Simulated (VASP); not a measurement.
# AlNi (Pm-3m) in VASP: single point with PBE+D3(BJ)

Aim: the single point of AlNi with PBE+D3(BJ).

Program: VASP 6.6.1. These are calculated values, not measurements. Logs are shortened: lines on timing, memory, paths and dates and some standing lists are left out, and cuts for length are marked.

## (1) The cell of the first run

The structure is cubic, space group Pm-3m (No. 221). The conventional cell has a = 2.860 Å, b = 2.860 Å, c = 2.860 Å, α = 90.00°, β = 90.00°, γ = 90.00°. Within 3.3 Å of Ni (site symmetry m-3m) lie 8 Al at 2.48 Å and 6 Ni at 2.86 Å. Within 3.3 Å of Al (site symmetry m-3m) lie 8 Ni at 2.48 Å and 6 Al at 2.86 Å.

## (2) Single point, PBE+D3(BJ)

INCAR

```
SYSTEM = AlNi
ALGO     = Normal         ! electronic algorithm
EDIFF    = 1E-6           ! SCF threshold, eV
ENCUT    = 600            ! plane-wave cutoff, eV
GGA      = PE             ! functional
GGA_COMPAT= .FALSE.      
ISIF     = 2              ! what is computed and relaxed
ISMEAR   = 0              ! smearing method
IVDW     = 12             ! dispersion correction
LASPH    = .TRUE.         ! aspherical terms in the spheres
LCHARG   = .FALSE.        ! write CHGCAR
LREAL    = .FALSE.        ! projectors in reciprocal space
LWAVE    = .FALSE.        ! write WAVECAR
NBANDS   = 14             ! bands
NELM     = 120            ! most SCF steps
PREC     = Accurate       ! precision mode
SIGMA    = 0.1            ! smearing width, eV
```

KPOINTS

```
k-points
0
G
  6 6 6
  0 0 0
```

POSCAR

```
AlNi
1.0
    2.8600000000      0.0000000000      0.0000000000
    0.0000000000      2.8600000000      0.0000000000
    0.0000000000      0.0000000000      2.8600000000
Ni Al
1 1
Direct
    0.0000000000      0.0000000000      0.0000000000
    0.5000000000      0.5000000000      0.5000000000
```

Potentials or basis: VASP PAW PBE potentials, release 64 (Ni, Al).

Launch:

```console
> cat potpaw_PBE.64/Ni/POTCAR potpaw_PBE.64/Al/POTCAR > POTCAR
> mpirun -np 1 vasp_std > vasp.out
```

OUTCAR:

```text
SYSTEM = AlNi
   EDIFF = 1E-6
   ENCUT = 600
   GGA = PE
   ISIF = 2
   ISMEAR = 0
   IVDW = 12
   LASPH = .TRUE.
   LREAL = .FALSE.
   NELM = 120
   PREC = Accurate
 IVDW          = 12

 ion  position               nearest neighbor table
   1  0.000  0.000  0.000-   2 2.48   2 2.48   2 2.48   2 2.48   2 2.48   2 2.48   2 2.48   2 2.48

   2  0.500  0.500  0.500-   1 2.48   1 2.48   1 2.48   1 2.48   1 2.48   1 2.48   1 2.48   1 2.48

  LATTYP: Found a simple cubic cell.
 ALAT       =     2.8600000000

  Lattice vectors:

 A1 = (   2.8600000000,   0.0000000000,   0.0000000000)
 A2 = (   0.0000000000,   2.8600000000,   0.0000000000)
 A3 = (   0.0000000000,   0.0000000000,   2.8600000000)

Analysis of symmetry for initial positions (statically):
=====================================================================
 Subroutine PRICEL returns:
 Original cell was already a primitive cell.

 Routine SETGRP: Setting up the symmetry group for a
 simple cubic supercell.

 Subroutine GETGRP returns: Found 48 space group operations
 (whereof 48 operations were pure point group operations)
 out of a pool of 48 trial point group operations.

The static configuration has the point symmetry O_h .

Analysis of symmetry for dynamics (positions and initial velocities):
=====================================================================
 Subroutine PRICEL returns:
 Original cell was already a primitive cell.

 Routine SETGRP: Setting up the symmetry group for a
 simple cubic supercell.

 Subroutine GETGRP returns: Found 48 space group operations
 (whereof 48 operations were pure point group operations)
 out of a pool of 48 trial point group operations.

The dynamic configuration has the point symmetry O_h .

 Subroutine INISYM returns: Found 48 space group operations
 (whereof 48 operations are pure point group operations),
 and found     1 'primitive' translations

----------------------------------------------------------------------------------------

                                     Primitive cell

  volume of cell :      23.3937

  direct lattice vectors                    reciprocal lattice vectors
     2.860000000  0.000000000  0.000000000     0.349650350  0.000000000  0.000000000
     0.000000000  2.860000000  0.000000000     0.000000000  0.349650350  0.000000000
     0.000000000  0.000000000  2.860000000     0.000000000  0.000000000  0.349650350

  length of vectors
[... 87 lines left out ...]
   PSTRESS=    0.0 pullay stress
   NELECT =      13.0000    total number of electrons
   NUPDOWN=      -1.0000    fix difference up-down
   EMIN   =  10.00;   EMAX   =-10.00  energy-range for DOS
   EFERMI =   0.00;   METHOD = LEGACY
   ISMEAR =     0;   SIGMA  =   0.10  broadening in eV -4-tet -1-fermi 0-gaus
   EFERMI_NEDOS =   21; number of points for ismear=-14 and -15
   IALGO  =     38    algorithm
   IMIX   =      4    mixing-type and parameters
     AMIX     =   0.40;   BMIX     =  1.00
     AMIX_MAG =   1.60;   BMIX_MAG =  1.00
  volume/ion in A,a.u.               =      11.70        78.93
  Fermi-wavevector in a.u.,A,eV,Ry     =   1.345932  2.543443 24.647417  1.811534
  Thomas-Fermi vector in A             =   2.473805
   LORBIT       =      0    0 simple, 1 ext, 2 COOP (PROOUT), +10 PAW based schemes
   GGA     = PE    functional components
   LHFCALC =     F    Hartree Fock is set to
   AEXX    =    0.0000 exact exchange contribution
   IVDW    =    12    specifies the selected vdW correction
   LEPSILON=     F    determine dielectric tensor
   LRPA    =     F    only Hartree local field effects (RPA)
 non-spin polarized calculation
 Gauss-broadening in eV      SIGMA  =   0.10
  energy-cutoff  :      600.00
  volume of cell :       23.39
 maximum number of plane-waves:       804
 NGX is ok and might be reduce to    24

 number of electron      13.0000010 magnetization

 Free energy of the ion-electron system (eV)
  ---------------------------------------------------
  ext. energy  EPLUGINS =         0.00000000
  ---------------------------------------------------
  free energy    TOTEN  =       -10.49721159 eV

  energy without entropy =      -10.49019644  energy(sigma->0) =      -10.49370402

 E-fermi :  10.3644     XC(G=0): -12.1549

 val. band max:       10.3524116652   @ k =   0.3333   0.1667   0.0000
 cond. band min:      10.6576586832   @ k =   0.3333   0.1667   0.1667
 fundamental gap:      0.3052470180
 Fermi energy:        10.3643714065

 k-point     1 :       0.0000    0.0000    0.0000
  band No.  band energies     occupation
      1      -0.9798      2.00000
      2       6.9695      2.00000
      3       6.9695      2.00000
      4       8.7112      2.00000
      5       8.7112      2.00000
      6       8.7112      2.00000
      7      15.9138      0.00000
      8      15.9138      0.00000
      9      15.9138      0.00000
     10      18.5119      0.00000
     11      18.5119      0.00000
     12      24.4580      0.00000
     13      31.5053      0.00000
     14      31.5053      0.00000
[... 309 lines left out ...]
      1       6.1007      2.00000
      2       6.1007      2.00000
      3       6.1007      2.00000
      4       9.2853      2.00000
      5       9.2853      2.00000
      6      12.3034      0.00000
      7      12.3034      0.00000
      8      12.3034      0.00000
      9      14.2106      0.00000
     10      14.8505      0.00000
     11      14.8505      0.00000
     12      14.8505      0.00000
     13      18.2215      0.00000
     14      38.0003      0.00000

------------------------ aborting loop because EDIFF is reached ----------------------------------------

 Edisp (eV)   -0.90624

 E8    (eV) :    -0.3995

  FORCE on cell =-STRESS in cart. coord.  units (eV):
  Direction    XX          YY          ZZ          XY          YZ          ZX
  --------------------------------------------------------------------------------------
  -------------------------------------------------------------------------------------
  Total      -0.04278    -0.04278    -0.04278    -0.00000     0.00000    -0.00000
  in kB      -2.92958    -2.92958    -2.92958    -0.00000     0.00000    -0.00000
  external pressure =       -2.93 kB  Pullay stress =        0.00 kB

 VOLUME and BASIS-vectors are now :
 -----------------------------------------------------------------------------
  energy-cutoff  :      600.00
  volume of cell :       23.39
      direct lattice vectors                 reciprocal lattice vectors
     2.860000000  0.000000000  0.000000000     0.349650350  0.000000000  0.000000000
     0.000000000  2.860000000  0.000000000     0.000000000  0.349650350  0.000000000
     0.000000000  0.000000000  2.860000000     0.000000000  0.000000000  0.349650350

 POSITION                                       TOTAL-FORCE (eV/Angst)
 -----------------------------------------------------------------------------------
      0.00000      0.00000      0.00000         0.000000      0.000000      0.000000
      1.43000      1.43000      1.43000         0.000000      0.000000      0.000000
 -----------------------------------------------------------------------------------
    total drift:                                0.000000      0.000000      0.000000

  FREE ENERGIE OF THE ION-ELECTRON SYSTEM (eV)
  ---------------------------------------------------
  free  energy   TOTEN  =       -11.4034562468 eV

  energy  without entropy=      -11.3964410889  energy(sigma->0) =      -11.39994867
```

stdout:

```text
POSCAR found type information on POSCAR NiAl
 POSCAR found :  2 types and       2 ions
 scaLAPACK will be used
 LDA part: xc-table for (Slater+PW92), standard interpolation
 POSCAR, INCAR and KPOINTS ok, starting setup
 FFT: planning ... GRIDC
 FFT: planning ... GRID_SOFT
 FFT: planning ... GRID
 WAVECAR not read
 entering main loop
```

Run time: 4.2 s. Hardware: 1 thread of Intel Xeon 8481C, shared host; peak memory 0.15 GiB.

What came out:

| Item | Value |
| --- | --- |
| Free energy | -11.4035 eV |
| Pressure | -0.3 GPa |
| Band gap on the k mesh | zero (an odd number of electrons rules out a gap without spin polarisation) |
| Dispersion energy per atom | -0.453 eV |

Caveat: the k points lie up to 0.37 Å⁻¹ apart, too coarse for converged energies and pressures of a metal.

The gap in the log of VASP goes by the Fermi energy; the results here count the filled bands.